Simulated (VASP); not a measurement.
# SnTe in VASP: notebook

Runs on SnTe. Level: PBEsol. Tasks: single point.

Everything below comes from runs of VASP 6.6.1. Logs are shortened: lines on timing, memory, paths and dates and some standing lists are left out, and cuts for length are marked.

## (1) The cell of the first run

The structure is tetragonal, space group I4mm (No. 107). The conventional cell has a = 4.456 Å, b = 4.456 Å, c = 6.302 Å, α = 90.00°, β = 90.00°, γ = 90.00°. Within 4.0 Å of Te (site symmetry 4mm) lie 6 Sn at 3.05 to 3.25 Å. Within 4.0 Å of Sn (site symmetry 4mm) lie 6 Te at 3.05 to 3.25 Å.

## (2) Single point, PBEsol

INCAR reads:

```
SYSTEM = SnTe
PREC = Accurate ; ENCUT = 500
EDIFF = 1E-6 ; ISMEAR = 0
SIGMA = 0.02 ; LREAL = .FALSE.
LASPH = .TRUE. ; NELM = 120
ALGO = Normal ; ISIF = 2
LWAVE = .FALSE. ; LCHARG = .FALSE.
GGA = PS ; NBANDS = 17
GGA_COMPAT = .FALSE.
```

KPOINTS reads:

```
regular mesh
0
G
  11 11 11
  0 0 0
```

POSCAR reads:

```
SnTe
1.0
    0.0000000000      3.1508500000      3.1508500000
    3.1508500000      0.0000000000      3.1508500000
    3.1508500000      3.1508500000      0.0000000000
Te Sn
1 1
Direct
    0.5158687338      0.5158687338      0.4841312662
    0.0000000000      0.0000000000      0.0000000000
```

Potentials or basis: VASP PAW PBE potentials, release 64 (Te, Sn_d).

Run with:

```console
$ cat potpaw_PBE.64/Te/POTCAR potpaw_PBE.64/Sn_d/POTCAR > POTCAR
$ mpirun -np 1 vasp_std > vasp.out
```

OUTCAR:

```text
SYSTEM = SnTe
   PREC = Accurate
   ENCUT = 500
   EDIFF = 1E-6
   ISMEAR = 0
   LREAL = .FALSE.
   LASPH = .TRUE.
   NELM = 120
   ISIF = 2
   GGA = PS

 ion  position               nearest neighbor table
   1  0.516  0.516  0.484-   2 3.05   2 3.15   2 3.15   2 3.15   2 3.15   2 3.25
   2  0.000  0.000  0.000-   1 3.05   1 3.15   1 3.15   1 3.15   1 3.15   1 3.25

  LATTYP: Found a face centered cubic cell.
 ALAT       =     6.3017000000

  Lattice vectors:

 A1 = (   0.0000000000,   3.1508500000,   3.1508500000)
 A2 = (   3.1508500000,   0.0000000000,   3.1508500000)
 A3 = (   3.1508500000,   3.1508500000,   0.0000000000)

Analysis of symmetry for initial positions (statically):
=====================================================================
 Subroutine PRICEL returns:
 Original cell was already a primitive cell.

 Routine SETGRP: Setting up the symmetry group for a
 face centered cubic supercell.

 Subroutine GETGRP returns: Found  8 space group operations
 (whereof  8 operations were pure point group operations)
 out of a pool of 48 trial point group operations.

The static configuration has the point symmetry C_4v.

Analysis of symmetry for dynamics (positions and initial velocities):
=====================================================================
 Subroutine PRICEL returns:
 Original cell was already a primitive cell.

 Routine SETGRP: Setting up the symmetry group for a
 face centered cubic supercell.

 Subroutine GETGRP returns: Found  8 space group operations
 (whereof  8 operations were pure point group operations)
 out of a pool of 48 trial point group operations.

The dynamic configuration has the point symmetry C_4v.

 Subroutine INISYM returns: Found  8 space group operations
 (whereof  8 operations are pure point group operations),
 and found     1 'primitive' translations

----------------------------------------------------------------------------------------

                                     Primitive cell

  volume of cell :      62.5624

  direct lattice vectors                    reciprocal lattice vectors
     0.000000000  3.150850000  3.150850000    -0.158687338  0.158687338  0.158687338
     3.150850000  0.000000000  3.150850000     0.158687338 -0.158687338  0.158687338
     3.150850000  3.150850000  0.000000000     0.158687338  0.158687338 -0.158687338

  length of vectors
     4.455974803  4.455974803  4.455974803     0.274854533  0.274854533  0.274854533

  position of ions in fractional coordinates (direct lattice)
     0.515868734  0.515868734  0.484131266
     0.000000000  0.000000000  0.000000000

  ion indices of the primitive-cell ions
   primitive index   ion index
                 1           1
                 2           2

----------------------------------------------------------------------------------------

 KPOINTS: regular mesh

Automatic generation of k-mesh.
 Grid dimensions read from file:
 generate k-points for:   11   11   11

 Generating k-lattice:

  Cartesian coordinates                     Fractional coordinates (reciprocal lattice)
    -0.014426122  0.014426122  0.014426122     0.090909091  0.000000000  0.000000000
     0.014426122 -0.014426122  0.014426122     0.000000000  0.090909091  0.000000000
     0.014426122  0.014426122 -0.014426122     0.000000000  0.000000000  0.090909091

  Length of vectors
     0.024986776  0.024986776  0.024986776

  Shift w.r.t. Gamma in fractional coordinates (k-lattice)
     0.000000000  0.000000000  0.000000000

 Subroutine IBZKPT returns following result:
 ===========================================

 Found    126 irreducible k-points:

 Following reciprocal coordinates:
            Coordinates               Weight
  0.000000  0.000000  0.000000      1.000000
  0.090909  0.000000  0.000000      8.000000
  0.181818  0.000000  0.000000      8.000000
  0.272727  0.000000  0.000000      8.000000
  0.363636  0.000000  0.000000      8.000000
  0.454545  0.000000  0.000000      8.000000
[... 16 lines left out ...]
 -0.181818  0.090909  0.000000      8.000000
  0.000000 -0.181818  0.090909     16.000000
 [... further k-points ...]
   k-points           NKPTS =    126   k-points in BZ     NKDIM =    126   number of bands    NBANDS=     17
   number of dos      NEDOS =    301   number of ions     NIONS =      2
   total plane-waves  NPLWV =  32768
   dimension x,y,z NGX =    32 NGY =   32 NGZ =   32
   dimension x,y,z NGXF=    64 NGYF=   64 NGZF=   64
   ions per type =               1   1
   NGX,Y,Z   is equivalent  to a cutoff of  11.94, 11.94, 11.94 a.u.
   NGXF,Y,Z  is equivalent  to a cutoff of  23.88, 23.88, 23.88 a.u.
 SYSTEM =  SnTe
   PREC   = accura    normal or accurate (medium, high low for compatibility)
   ISTART =      0    job   : 0-new  1-cont  2-samecut
   ICHARG =      2    charge: 1-file 2-atom 10-const
   ISPIN  =      1    spin polarized calculation?
   LNONCOLLINEAR =      F non collinear calculations
   LSORBIT =      F    spin-orbit coupling
   LASPH  =      T    aspherical Exc in radial PAW
   ENCUT  =  500.0 eV  36.75 Ry    6.06 a.u.   8.12  8.12  8.12*2*pi/ulx,y,z
   NELM   =    120;   NELMIN=  2; NELMDL= -5     # of ELM steps
   EDIFF  = 0.1E-05   stopping-criterion for ELM
   LREAL  =      F    real-space projection
   EDIFFG = 0.1E-04   stopping-criterion for IOM
   NSW    =      0    number of steps for IOM
   IBRION =     -1    ionic relax: 0-MD 1-quasi-New 2-CG
   NFREE  =      0    steps in history (QN), initial steepest desc. (CG)
   ISIF   =      2    stress and relaxation
   ISYM   =      2    0-nonsym 1-usesym 2-fastsym
   POTIM  = 0.5000    time-step for ionic-motion
   TEBEG  =    0.0;   TEEND  =   0.0 temperature during run
   PSTRESS=    0.0 pullay stress
   NELECT =      20.0000    total number of electrons
   NUPDOWN=      -1.0000    fix difference up-down
   EMIN   =  10.00;   EMAX   =-10.00  energy-range for DOS
   EFERMI =   0.00;   METHOD = LEGACY
   ISMEAR =     0;   SIGMA  =   0.02  broadening in eV -4-tet -1-fermi 0-gaus
   EFERMI_NEDOS =   21; number of points for ismear=-14 and -15
   IALGO  =     38    algorithm
   IMIX   =      4    mixing-type and parameters
     AMIX     =   0.40;   BMIX     =  1.00
     AMIX_MAG =   1.60;   BMIX_MAG =  1.00
  volume/ion in A,a.u.               =      31.28       211.10
  Fermi-wavevector in a.u.,A,eV,Ry     =   1.119387  2.115336 17.048485  1.253028
  Thomas-Fermi vector in A             =   2.256026
   LORBIT       =      0    0 simple, 1 ext, 2 COOP (PROOUT), +10 PAW based schemes
   GGA     = PS    functional components
   LHFCALC =     F    Hartree Fock is set to
   AEXX    =    0.0000 exact exchange contribution
   IVDW    =     0    specifies the selected vdW correction
   LEPSILON=     F    determine dielectric tensor
   LRPA    =     F    only Hartree local field effects (RPA)
 non-spin polarized calculation
 Gauss-broadening in eV      SIGMA  =   0.02
  energy-cutoff  :      500.00
  volume of cell :       62.56
 maximum number of plane-waves:      1639
   NGX = 17   NGY = 17   NGZ = 17

 number of electron      20.0000011 magnetization

 Free energy of the ion-electron system (eV)
  ---------------------------------------------------
  ext. energy  EPLUGINS =         0.00000000
  ---------------------------------------------------
  free energy    TOTEN  =        -8.33786449 eV

  energy without entropy =       -8.33786449  energy(sigma->0) =       -8.33786449

 E-fermi :   6.7703     XC(G=0):  -9.6506

 val. band max:        6.5860333585   @ k =   0.4545   0.0000   0.0000
 cond. band min:       7.0880772131   @ k =   0.4545   0.0000   0.0000
 fundamental gap:      0.5020438546
 Fermi energy:         6.7702795023

 k-point     1 :       0.0000    0.0000    0.0000
  band No.  band energies     occupation
      1     -14.9668      2.00000
      2     -14.9655      2.00000
      3     -14.9600      2.00000
      4     -14.9582      2.00000
      5     -14.9582      2.00000
      6      -6.0259      2.00000
[... 9 lines left out ...]
     16      11.5911      0.00000
     17      13.4852      0.00000

 k-point     2 :       0.0909    0.0000    0.0000
  band No.  band energies     occupation
      1     -14.9670      2.00000
      2     -14.9657      2.00000
      3     -14.9596      2.00000
      4     -14.9579      2.00000
      5     -14.9577      2.00000
      6      -5.9558      2.00000
[... 9 lines left out ...]
     16      11.7317      0.00000
     17      14.1067      0.00000

 k-point     3 :       0.1818    0.0000    0.0000
  band No.  band energies     occupation
      1     -14.9680      2.00000
      2     -14.9668      2.00000
      3     -14.9588      2.00000
      4     -14.9569      2.00000
      5     -14.9563      2.00000
      6      -5.7516      2.00000
[... 9 lines left out ...]
     16      12.1910      0.00000
     17      15.4413      0.00000

 k-point     4 :       0.2727    0.0000    0.0000
  band No.  band energies     occupation
      1     -14.9695      2.00000
      2     -14.9684      2.00000
      3     -14.9581      2.00000
      4     -14.9552      2.00000
      5     -14.9543      2.00000
      6      -5.4364      2.00000
[... 9 lines left out ...]
     16      12.9514      0.00000
     17      17.0277      0.00000
[... 343 lines left out ...]
      1     -14.9702      2.00000
      2     -14.9690      2.00000
      3     -14.9580      2.00000
      4     -14.9547      2.00000
      5     -14.9530      2.00000
      6      -5.2629      2.00000
[... 9 lines left out ...]
     16      14.3570      0.00000
     17      16.1784      0.00000

 k-point    23 :      -0.1818    0.0909    0.0000
  band No.  band energies     occupation
      1     -14.9694      2.00000
      2     -14.9669      2.00000
      3     -14.9577      2.00000
      4     -14.9563      2.00000
      5     -14.9559      2.00000
      6      -5.5996      2.00000
[... 9 lines left out ...]
     16      13.3120      0.00000
     17      14.8501      0.00000

 k-point    24 :       0.0000   -0.1818    0.0909
  band No.  band energies     occupation
      1     -14.9688      2.00000
      2     -14.9674      2.00000
      3     -14.9589      2.00000
      4     -14.9564      2.00000
      5     -14.9547      2.00000
      6      -5.5990      2.00000
[... 9 lines left out ...]
     16      13.2966      0.00000
     17      14.8477      0.00000

 [... further k-points ...]

------------------------ aborting loop because EDIFF is reached ----------------------------------------

  FORCE on cell =-STRESS in cart. coord.  units (eV):
  Direction    XX          YY          ZZ          XY          YZ          ZX
  --------------------------------------------------------------------------------------
  -------------------------------------------------------------------------------------
  Total       -0.1033551     -0.1033551      0.0093218      0.0000000     -0.0000000      0.0000000
  in kB       -2.6468502     -2.6468502      0.2387253      0.0000000     -0.0000000      0.0000000
  external PRESSURE =      -1.6849917 kB  Pullay stress =       0.0000000 kB

 VOLUME and BASIS-vectors are now :
 -----------------------------------------------------------------------------
  energy-cutoff  :      500.00
  volume of cell :       62.56
      direct lattice vectors                 reciprocal lattice vectors
     0.000000000  3.150850000  3.150850000    -0.158687338  0.158687338  0.158687338
     3.150850000  0.000000000  3.150850000     0.158687338 -0.158687338  0.158687338
     3.150850000  3.150850000  0.000000000     0.158687338  0.158687338 -0.158687338

 POSITION                                       TOTAL-FORCE (eV/Angst)
 -----------------------------------------------------------------------------------
      3.15085      3.15085      3.25085         0.000000      0.000000     -0.038486
      0.00000      0.00000      0.00000         0.000000      0.000000      0.038486
 -----------------------------------------------------------------------------------
    total drift:                                0.000000      0.000000     -0.000068

  FREE ENERGIE OF THE ION-ELECTRON SYSTEM (eV)
  ---------------------------------------------------
  free  energy   TOTEN  =        -8.3378644900 eV

  energy  without entropy=       -8.3378644900  energy(sigma->0) =       -8.33786449
```

Wall time 49 s (1 thread of Intel Xeon 8481C, shared host); peak memory 0.27 GiB.

What came out:

```yaml
Free_energy: -8.3379 eV
Pressure: -0.2 GPa
Largest_force: 0.038 eV/Å
Band_gap_on_the_k_mesh: 0.50 eV
```

Forces in eV/Å, atoms in the order of the input:
```
Te   0.000  0.000 -0.038
Sn   0.000  0.000  0.038
```

Stress tensor (GPa, compression positive):
```
-0.26  0.00  0.00
 0.00 -0.26  0.00
 0.00  0.00  0.02
```

Caveat: semilocal functionals underestimate gaps, and a narrow one can read as zero; the PAW data sets were made with another functional, which shifts forces and pressure a little; spin-orbit coupling is left out, which moves the levels of the heavy elements. A k mesh can miss the band edges.

## (3) Single point, PBEsol

This run uses another cell than the first one, of 33.16 Å³/atom.

INCAR reads:

```
PREC = Accurate
ENCUT = 500
EDIFF = 1E-6
ISMEAR = 0
SIGMA = 0.02
LREAL = F
LASPH = T
NELM = 120
ALGO = Normal
ISIF = 2
LWAVE = F
LCHARG = F
GGA = PS
NBANDS = 17
GGA_COMPAT = F
```

KPOINTS reads:

```
regular mesh
0
Gamma
  11 11 11
```

POSCAR reads:

```
SnTe
1.0
    0.0000000000      3.2126470615      3.2126470615
    3.2126470615      0.0000000000      3.2126470615
    3.2126470615      3.2126470615      0.0000000000
Te Sn
1 1
Direct
    0.5000000000      0.5000000000      0.5000000000
    0.0000000000      0.0000000000      0.0000000000
```

Potentials or basis: VASP PAW PBE potentials, release 64 (Te, Sn_d).

Run with:

```console
$ cat potpaw_PBE.64/Te/POTCAR potpaw_PBE.64/Sn_d/POTCAR > POTCAR
$ mpirun -np 1 vasp_std > vasp.out
```

It took 52 s on 1 thread of Intel Xeon 8481C, shared host; peak memory 0.24 GiB.

The run converged. Its results:

| Quantity | Value |
| --- | --- |
| Free energy | -8.3044 eV |
| Pressure | -2.7 GPa |

Levels at points of the mesh, in eV from the Fermi level:
```csv
k point,band 8,band 9,band 10,band 11,band 12,band 13
"(0.00, 0.00, 0.00)",-1.88,-1.88,-1.88,3.30,3.30,3.30
```

Caveat: this odd mesh misses L, so gap, dielectric constants and Born charges aren't listed; the PAW data sets were made with another functional, which shifts forces and pressure a little; spin-orbit coupling is left out, which moves the levels of the heavy elements.
